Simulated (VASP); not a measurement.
# InSe (R3m) in VASP: a series of runs, part 2 of 2

VASP 6.6.1.

## (5) Single point, RPBE+D3(BJ)

This run uses another cell than the first one, of 30.41 Å³/atom.

Contents of INCAR:

```
SYSTEM = InSe
PREC = Accurate
ENCUT = 520
EDIFF = 1E-6
ISMEAR = -1
SIGMA = 0.05
LREAL = .False.
LASPH = .True.
NELM = 100
ALGO = Normal
ISIF = 2
LWAVE = .False.
LCHARG = .False.
GGA = RP
IVDW = 12
NBANDS = 27
```

Contents of KPOINTS:

```
Automatic mesh
0
Gamma
  8 8 8
  0 0 0
```

Contents of POSCAR:

```
InSe
1.0
    2.0263188076      1.1698957091      8.5510653682
   -2.0263188076      1.1698957091      8.5510653682
    0.0000000000     -2.3397914182      8.5510653682
In Se
2 2
Direct
    0.8886000000      0.8886000000      0.8886000000
    0.0000000000      0.0000000000      0.0000000000
    0.1719000000      0.1719000000      0.1719000000
    0.3835000000      0.3835000000      0.3835000000
```

Potentials or basis: VASP PAW PBE potentials, release 64 (In_d, Se).

Launch:

```console
$ cat potpaw_PBE.64/In_d/POTCAR potpaw_PBE.64/Se/POTCAR > POTCAR
$ mpirun -np 1 vasp_std > vasp.out
```

OUTCAR:

```text
SYSTEM = InSe
   PREC = Accurate
   ENCUT = 520
   EDIFF = 1E-6
   ISMEAR = -1
   LREAL = .False.
   LASPH = .True.
   NELM = 100
   ISIF = 2
   GGA = RP
   IVDW = 12
 IVDW          = 12

 ion  position               nearest neighbor table
   1  0.889  0.889  0.889-   3 2.67   3 2.67   3 2.67   2 2.86
   2  0.000  0.000  0.000-   4 2.67   4 2.67   4 2.67   1 2.86
   3  0.172  0.172  0.172-   1 2.67   1 2.67   1 2.67
   4  0.383  0.383  0.383-   2 2.67   2 2.67   2 2.67

  LATTYP: Found a trigonal (rhomboedric) cell.
 ALAT       =     8.8654014467
 COS(alpha) =     0.8955162542

  Lattice vectors:

 A1 = (   2.0263188076,   1.1698957091,   8.5510653682)
 A2 = (  -2.0263188076,   1.1698957091,   8.5510653682)
 A3 = (   0.0000000000,  -2.3397914182,   8.5510653682)

Analysis of symmetry for initial positions (statically):
=====================================================================
 Subroutine PRICEL returns:
 Original cell was already a primitive cell.

 Routine SETGRP: Setting up the symmetry group for a
 trigonal (rhombohedral) supercell.

[... 167 lines left out ...]

  energy without entropy =      -12.88830449  energy(sigma->0) =      -12.88831985

 E-fermi :   4.0754     XC(G=0):  -8.5293

 val. band max:        3.8312729522   @ k =   0.5000   0.5000   0.5000
 cond. band min:       4.2934526144   @ k =   0.5000   0.5000   0.5000
 fundamental gap:      0.4621796622
 Fermi energy:         4.0754053886

 k-point     1 :       0.0000    0.0000    0.0000
  band No.  band energies     occupation
      1     -10.8833      2.00000
      2     -10.7352      2.00000
      3     -10.7352      2.00000
      4     -10.6724      2.00000
      5     -10.6724      2.00000
      6     -10.6535      2.00000
[... 709 lines left out ...]
     26      10.3514      0.00000
     27      10.7473      0.00000

 [... further k-points ...]

------------------------ aborting loop because EDIFF is reached ----------------------------------------

 Edisp (eV)   -5.21772

 E8    (eV) :    -3.4516

  FORCE on cell =-STRESS in cart. coord.  units (eV):
  Direction    XX          YY          ZZ          XY          YZ          ZX
  --------------------------------------------------------------------------------------
  -------------------------------------------------------------------------------------
  Total      -4.70720    -4.70720    -4.06706     0.00000    -0.00000     0.00000
  in kB     -62.00787   -62.00787   -53.57529     0.00000    -0.00000     0.00000
  external pressure =      -59.20 kB  Pullay stress =        0.00 kB

 VOLUME and BASIS-vectors are now :
 -----------------------------------------------------------------------------
  energy-cutoff  :      520.00
  volume of cell :      121.63
      direct lattice vectors                 reciprocal lattice vectors
     2.026318808  1.169895709  8.551065368     0.246752879  0.142462841  0.038981498
    -2.026318808  1.169895709  8.551065368    -0.246752879  0.142462841  0.038981498
     0.000000000 -2.339791418  8.551065368     0.000000000 -0.284925682  0.038981498

 POSITION                                       TOTAL-FORCE (eV/Angst)
 -----------------------------------------------------------------------------------
      0.00000      0.00000     22.79543         0.000000     -0.000000      0.226594
      0.00000      0.00000      0.00000         0.000000     -0.000000     -0.194223
      0.00000      0.00000      4.40978         0.000000      0.000000      0.200636
      0.00000      0.00000      9.83800         0.000000     -0.000000     -0.233007
 -----------------------------------------------------------------------------------
    total drift:                               -0.000000      0.000000      0.000338

  FREE ENERGIE OF THE ION-ELECTRON SYSTEM (eV)
  ---------------------------------------------------
  free  energy   TOTEN  =       -18.1060599722 eV

  energy  without entropy=      -18.1060292547  energy(sigma->0) =      -18.10604461
```

stdout:

```text
POSCAR found type information on POSCAR InSe
 POSCAR found :  2 types and       4 ions
 scaLAPACK will be used
 -----------------------------------------------------------------------------
|                                                                             |
|                                                                             |
|     You enforced a specific xc type in the INCAR file but a different       |
|     I HOPE YOU KNOW WHAT YOU ARE DOING!                                     |
|                                                                             |
 -----------------------------------------------------------------------------

 LDA part: xc-table for (Slater+PW92), standard interpolation
 POSCAR, INCAR and KPOINTS ok, starting setup
 FFT: planning ... GRIDC
 FFT: planning ... GRID_SOFT
 FFT: planning ... GRID
 WAVECAR not read
 entering main loop
```

Run time: 13 min. Hardware: 1 thread of AMD EPYC 9R45 (Zen 5), shared host; peak memory 0.7 GiB.

What came out:

```yaml
Free_energy: -18.1061 eV
Pressure: -5.9 GPa
Largest_force: 0.233 eV/Å
Band_gap_on_the_k_mesh: 0.46 eV
Dispersion_energy_per_atom: -1.304 eV
```

Forces in eV/Å, atoms in the order of the input:
```
In   0.000  0.000  0.227
In   0.000  0.000 -0.194
Se   0.000  0.000  0.201
Se   0.000  0.000 -0.233
```

Caveat: the cell stands under tension; the dispersion term is far too large for a dense solid, which distorts pressure and volume; the PAW data sets were made with another functional, which shifts forces and pressure a little; spin-orbit coupling is left out, which moves the levels of the heavy elements.

## (6) The runs side by side

```csv
task,level,potentials or basis,cell,cutoff (eV),second try,gap on the mesh (eV),pressure (GPa),largest force (eV/Å)
relaxation of cell and atoms,LDA,"VASP PAW LDA potentials, release 64 (In_d, Se)","relaxed from a = 8.750 Å, angles 26.4°, 4 atoms",500,timeout,0.21,0.0,0.01
single point,RPBE+D3(BJ),"VASP PAW PBE potentials, release 64 (In_d, Se)","a = 8.808 Å, angles 26.4°, 4 atoms",520,-,0.51,-5.2,0.31
single point,BLYP+D4,"VASP PAW PBE potentials, release 64 (In_d, Se)","a = 8.808 Å, angles 26.4°, 4 atoms",520,-,0.33,1.1,0.39
single point,RPBE+D3(BJ),"VASP PAW PBE potentials, release 64 (In_d, Se)","a = 8.865 Å, angles 26.4°, 4 atoms",520,-,0.46,-5.9,0.23
```

Alike in all rows: no spin polarisation; k mesh 8 × 8 × 8; smearing fermi-dirac 0.05 eV.

Caveats: spin-orbit coupling is left out, which moves the levels of the heavy elements; the PAW data sets were made with another functional, which shifts forces and pressure a little (at least some runs); the cell stands under tension (at least some runs); the dispersion term is far too large for a dense solid, which distorts pressure and volume (at least some runs).

Absolute energies hang on the potentials; compare differences alone.
